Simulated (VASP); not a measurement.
A run of VASP 6.6.1 is set up as follows.

The input INCAR:

```
ALGO = Normal
EDIFF = 1E-6
ENCUT = 520
GGA = RE
ISIF = 2
ISMEAR = -1
ISPIN = 2
LASPH = True
LCHARG = False
LMAXMIX = 4
LORBIT = 11
LREAL = False
LWAVE = False
MAGMOM = 0.668 0.71 0.71
NBANDS = 26
NELM = 150
PREC = Accurate
SIGMA = 0.05
```

File KPOINTS:

```
k-points
0
Gamma
  10 10 14
```

The input POSCAR:

```
Ni
1.0
    4.1734483092      0.0000000000      0.0000000000
   -2.0867241546      3.6143122572      0.0000000000
    0.0000000000      0.0000000000      2.5301551323
Ni
3
Direct
    0.0000000000      0.0000000000      0.0000000000
    0.3333333333      0.6666666667      0.5000000000
    0.6666666667      0.3333333333      0.5000000000
```

Potentials or basis: VASP PAW PBE potentials, release 64 (Ni).

Launch:

```sh
$ cat potpaw_PBE.64/Ni/POTCAR > POTCAR
$ mpirun -np 1 vasp_std > vasp.out
```

**Question.** Estimate the net moment.

**Answer.** 2.00 μB per cell.

**Question.** What does it give for the pressure?

**Answer.** -14.7 GPa.

Stress tensor (GPa, compression positive):
```
-14.95   0.00   0.00
  0.00 -14.95   0.00
  0.00   0.00 -14.14
```

Caveat: the cell stands under tension; the PAW data sets were made with another functional, which shifts forces and pressure a little.

Timing: the revPBE single point behind this (3 atoms in its input) took 3.2 min of wall time on one MPI rank of Intel Xeon 8259CL. The host was shared with other jobs, which can slow a run.
